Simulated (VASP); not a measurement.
# In4Ru (Pm-3m) in VASP: a series of runs

In4Ru is run at these levels: PBE; tasks: single point, relaxation of cell and atoms.

All numbers are computed with VASP 6.6.1; they aren't measurements. Logs are shortened: lines on timing, memory, paths and dates and some standing lists are left out, and cuts for length are marked.

## 1. The cell of the first run

It takes space group Pm-3m (No. 221, cubic). Conventional cell: a = 5.178 Å, b = 5.178 Å, c = 5.178 Å, α = 90.00°, β = 90.00°, γ = 90.00°. Within 4.8 Å of In (site symmetry m-3m) lie 12 In at 3.66 Å and 8 Ru at 4.48 Å. In (site symmetry 4/mmm) has 2 Ru at 2.59 Å within 3.4 Å. Within 3.4 Å of Ru (site symmetry m-3m) lie 6 In at 2.59 Å.

The cell was generated, and may not be a known phase.

## 2. Single point, PBE, collinear spin, ferromagnetic start

File INCAR:

```
PREC = Accurate
ENCUT = 520
EDIFF = 1E-7
ISMEAR = 0
SIGMA = 0.1
LREAL = False
LASPH = True
NELM = 150
ALGO = Fast
ISIF = 2
LWAVE = False
LCHARG = False
ISPIN = 2
MAGMOM = 0 0 0 0 1
LORBIT = 11
LMAXMIX = 4
GGA = PE
NBANDS = 45
```

File KPOINTS:

```
Automatic mesh
0
Gamma
  4 4 4
```

File POSCAR:

```
In4Ru
1.0
    5.1780901228      0.0000000000      0.0000000000
    0.0000000000      5.1780901228      0.0000000000
    0.0000000000      0.0000000000      5.1780901228
In Ru
4 1
Direct
    0.0000000000      0.0000000000      0.0000000000
    0.5000000000      0.5000000000      0.0000000000
    0.5000000000      0.0000000000      0.5000000000
    0.0000000000      0.5000000000      0.5000000000
    0.5000000000      0.5000000000      0.5000000000
```

Potentials or basis: VASP PAW PBE potentials, release 64 (In_d, Ru_pv).

Command:

```console
$ cat potpaw_PBE.64/In_d/POTCAR potpaw_PBE.64/Ru_pv/POTCAR > POTCAR
$ mpirun -np 1 vasp_std > vasp.out
```

OUTCAR:

```text
PREC = Accurate
   ENCUT = 520
   EDIFF = 1E-7
   ISMEAR = 0
   LREAL = False
   LASPH = True
   NELM = 150
   ISIF = 2
   ISPIN = 2
   LORBIT = 11
   GGA = PE

 ion  position               nearest neighbor table
   1  0.000  0.000  0.000-   2 3.66   3 3.66   4 3.66   3 3.66   4 3.66   2 3.66   4 3.66   4 3.66
                             2 3.66   3 3.66   3 3.66   2 3.66
   2  0.500  0.500  0.000-   5 2.59   5 2.59   4 3.66   1 3.66   3 3.66   4 3.66   3 3.66   1 3.66
                             3 3.66   3 3.66   1 3.66   4 3.66   4 3.66   1 3.66
   3  0.500  0.000  0.500-   5 2.59   5 2.59   4 3.66   1 3.66   1 3.66   2 3.66   2 3.66   4 3.66
                             2 3.66   2 3.66   1 3.66   4 3.66   1 3.66   4 3.66
   4  0.000  0.500  0.500-   5 2.59   5 2.59   3 3.66   1 3.66   1 3.66   2 3.66   1 3.66   3 3.66
                             1 3.66   2 3.66   3 3.66   2 3.66   2 3.66   3 3.66
   5  0.500  0.500  0.500-   2 2.59   3 2.59   4 2.59   2 2.59   3 2.59   4 2.59

  LATTYP: Found a simple cubic cell.
 ALAT       =     5.1780901228

  Lattice vectors:

 A1 = (   5.1780901228,   0.0000000000,   0.0000000000)
 A2 = (   0.0000000000,   5.1780901228,   0.0000000000)
 A3 = (   0.0000000000,   0.0000000000,   5.1780901228)

Analysis of symmetry for initial positions (statically):
=====================================================================
 Subroutine PRICEL returns:
 Original cell was already a primitive cell.

 Routine SETGRP: Setting up the symmetry group for a
 simple cubic supercell.

 Subroutine GETGRP returns: Found 48 space group operations
 (whereof 48 operations were pure point group operations)
 out of a pool of 48 trial point group operations.

The static configuration has the point symmetry O_h .

Analysis of symmetry for dynamics (positions and initial velocities):
=====================================================================
 Subroutine PRICEL returns:
 Original cell was already a primitive cell.

 Routine SETGRP: Setting up the symmetry group for a
 simple cubic supercell.

 Subroutine GETGRP returns: Found 48 space group operations
 (whereof 48 operations were pure point group operations)
 out of a pool of 48 trial point group operations.

The dynamic configuration has the point symmetry O_h .

Analysis of structural, dynamic, and magnetic symmetry:
=====================================================================
 Subroutine PRICEL returns:
 Original cell was already a primitive cell.

[... 130 lines left out ...]
 RMM-DIIS sequential band-by-band and
 Gauss-broadening in eV      SIGMA  =   0.10
  energy-cutoff  :      520.00
  volume of cell :      138.84
 maximum number of plane-waves:      3771
 NGX is ok and might be reduce to    40

 number of electron      65.9999957 magnetization      -0.0080468

 number of electron      65.9999957 magnetization       0.0008379

 Free energy of the ion-electron system (eV)
  ---------------------------------------------------
  ext. energy  EPLUGINS =         0.00000000
  ---------------------------------------------------
  free energy    TOTEN  =       -19.02374874 eV

  energy without entropy =      -19.00480657  energy(sigma->0) =      -19.01427765

 E-fermi :   6.3977     XC(G=0):  -9.7855

 val. band max:        6.3531162263   @ k =   0.5000   0.2500   0.2500
 cond. band min:       6.4621406745   @ k =   0.5000   0.5000   0.2500
 fundamental gap:      0.1090244482
 Fermi energy:         6.3977326604

 spin component 1

 k-point     1 :       0.0000    0.0000    0.0000
  band No.  band energies     occupation
      1     -35.6135      1.00000
      2     -35.6135      1.00000
      3     -35.6135      1.00000
      4      -8.6103      1.00000
      5      -8.6103      1.00000
      6      -8.6103      1.00000
[... 469 lines left out ...]
     44      15.8769      0.00000
     45      15.8890      0.00000
 Fermi energy:         6.3977326604

 spin component 2

 k-point     1 :       0.0000    0.0000    0.0000
  band No.  band energies     occupation
      1     -35.6131      1.00000
      2     -35.6131      1.00000
      3     -35.6131      1.00000
      4      -8.6103      1.00000
      5      -8.6103      1.00000
      6      -8.6103      1.00000
[... 469 lines left out ...]
     44      15.8601      0.00000
     45      15.8848      0.00000

------------------------ aborting loop because EDIFF is reached ----------------------------------------

  FORCE on cell =-STRESS in cart. coord.  units (eV):
  Direction    XX          YY          ZZ          XY          YZ          ZX
  --------------------------------------------------------------------------------------
  -------------------------------------------------------------------------------------
  Total        0.5849324      0.5849324      0.5849324      0.0000000      0.0000000     -0.0000000
  in kB        6.7500572      6.7500572      6.7500572      0.0000000      0.0000000     -0.0000000
  external PRESSURE =       6.7500572 kB  Pullay stress =       0.0000000 kB

 VOLUME and BASIS-vectors are now :
 -----------------------------------------------------------------------------
  energy-cutoff  :      520.00
  volume of cell :      138.84
      direct lattice vectors                 reciprocal lattice vectors
     5.178090123  0.000000000  0.000000000     0.193121397  0.000000000  0.000000000
     0.000000000  5.178090123  0.000000000     0.000000000  0.193121397  0.000000000
     0.000000000  0.000000000  5.178090123     0.000000000  0.000000000  0.193121397

 POSITION                                       TOTAL-FORCE (eV/Angst)
 -----------------------------------------------------------------------------------
      0.00000      0.00000      0.00000         0.000000      0.000000      0.000000
      2.58905      2.58905      0.00000         0.000000      0.000000      0.000000
      2.58905      0.00000      2.58905         0.000000      0.000000      0.000000
      0.00000      2.58905      2.58905         0.000000      0.000000      0.000000
      2.58905      2.58905      2.58905         0.000000      0.000000      0.000000
 -----------------------------------------------------------------------------------
    total drift:                               -0.000000      0.000000     -0.000000

  FREE ENERGIE OF THE ION-ELECTRON SYSTEM (eV)
  ---------------------------------------------------
  free  energy   TOTEN  =       -19.0237487408 eV

  energy  without entropy=      -19.0048065688  energy(sigma->0) =      -19.01427765

 total charge

# of ion       s       p       d       tot
------------------------------------------
    1        1.121   0.276   9.840  11.238
    2        0.959   0.588   9.865  11.412
    3        0.959   0.588   9.865  11.412
    4        0.959   0.588   9.865  11.412
    5        0.344   6.201   6.225  12.771
--------------------------------------------------
tot          4.341   8.242  45.662  58.245

 magnetization (x)

# of ion       s       p       d       tot
------------------------------------------
    1       -0.000   0.000  -0.000   0.000
    2       -0.000  -0.000  -0.000  -0.000
    3       -0.000  -0.000  -0.000  -0.000
    4       -0.000  -0.000  -0.000  -0.000
    5        0.000  -0.000   0.001   0.001
--------------------------------------------------
tot         -0.000   0.000   0.000   0.001
```

stdout:

```text
POSCAR found type information on POSCAR InRu
 POSCAR found :  2 types and       5 ions
 scaLAPACK will be used
 LDA part: xc-table for (Slater+PW92), standard interpolation
 POSCAR, INCAR and KPOINTS ok, starting setup
 FFT: planning ... GRIDC
 FFT: planning ... GRID_SOFT
 FFT: planning ... GRID
 WAVECAR not read
 entering main loop
```

Wall time 80 s (1 thread of Intel Xeon 6975P-C (Granite Rapids), shared host); peak memory 0.32 GiB.

What came out:

```
Free energy                                           : -19.0237 eV
Pressure                                              : 0.7 GPa
Band gap on the k mesh                                : zero (filled and empty bands overlap)
Net moment                                            : 0.00 μB per cell
Valence electrons inside the program's atomic spheres : In 11.24, 11.41 (each value once); Ru 12.77
```

Caveat: spin-orbit coupling is left out, which moves the levels of the heavy elements.

[end of part 1 of 2]

The gap in the log of VASP goes by the Fermi energy; the results here count the filled bands.